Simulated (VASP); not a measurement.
Wanted: the native input for a VASP 6.6.1 run.

```yaml
Task: single point
Functional: PBE
Dispersion: D3(BJ)
Potentials_or_basis: VASP PAW PBE potentials, release 64 (Sn_d, O)
Cutoff: 520 eV
k_mesh: 7 × 8 × 1
Occupations: gaussian, width 0.05 eV
Spin: no spin polarisation
Dipole_correction: yes
Further_INCAR_settings: ALGO = Normal; EDIFF = 1e-06; NBANDS = 50; NELMDL = -8
```

The structure of SnO lies in POSCAR:

```
SnO
1.0
    3.9397224397      0.0000000000      0.0000000000
    0.0000000000      3.3762906050      0.0000000000
    0.0000000000      0.0000000000     22.8268132960
Sn O
4 4
Direct
    0.1289478484      0.2500000000      0.3138154483
    0.6289478484      0.7500000000      0.1971365841
    0.1289478484      0.2500000000      0.6144884577
    0.6289478484      0.7500000000      0.4978095935
    0.4310521516      0.7500000000      0.2846288212
   -0.0689478484      0.2500000000      0.2263232112
    0.4310521516      0.7500000000      0.5853018306
   -0.0689478484      0.2500000000      0.5269962206
```

This cell differs from its parent crystal: layers slid over each other.

The input as run:

INCAR

```
SYSTEM = SnO
PREC = Accurate
ENCUT = 520
EDIFF = 1E-6
ISMEAR = 0
SIGMA = 0.05
LREAL = .False.
LASPH = .True.
NELM = 120
ALGO = Normal
ISIF = 2
LWAVE = .False.
LCHARG = .False.
LDIPOL = .True.
IDIPOL = 3
DIPOL = 0.5 0.5 0.406
GGA = PE
IVDW = 12
NBANDS = 50
GGA_COMPAT = .False.
NELMDL = -8
```

KPOINTS

```
regular mesh
0
Gamma
  7 8 1
  0 0 0
```

Potentials or basis: VASP PAW PBE potentials, release 64 (Sn_d, O).

Run with:

```bash
$ cat potpaw_PBE.64/Sn_d/POTCAR potpaw_PBE.64/O/POTCAR > POTCAR
$ mpirun -np 1 vasp_std > vasp.out
```

It gave:

- Largest force: 0.186 eV/Å
- Band gap on the k mesh: 2.48 eV (least direct gap 2.77 eV)
- Dispersion energy per atom: -0.165 eV

Caveat: the cell differs from its parent crystal (layers slid over each other); spin-orbit coupling is left out, which moves the levels of the heavy elements.

Wall time 6.8 min on 1 thread of Oxide Virtual Turin-like Processor, with other jobs on the host, peak memory 0.5 GiB.
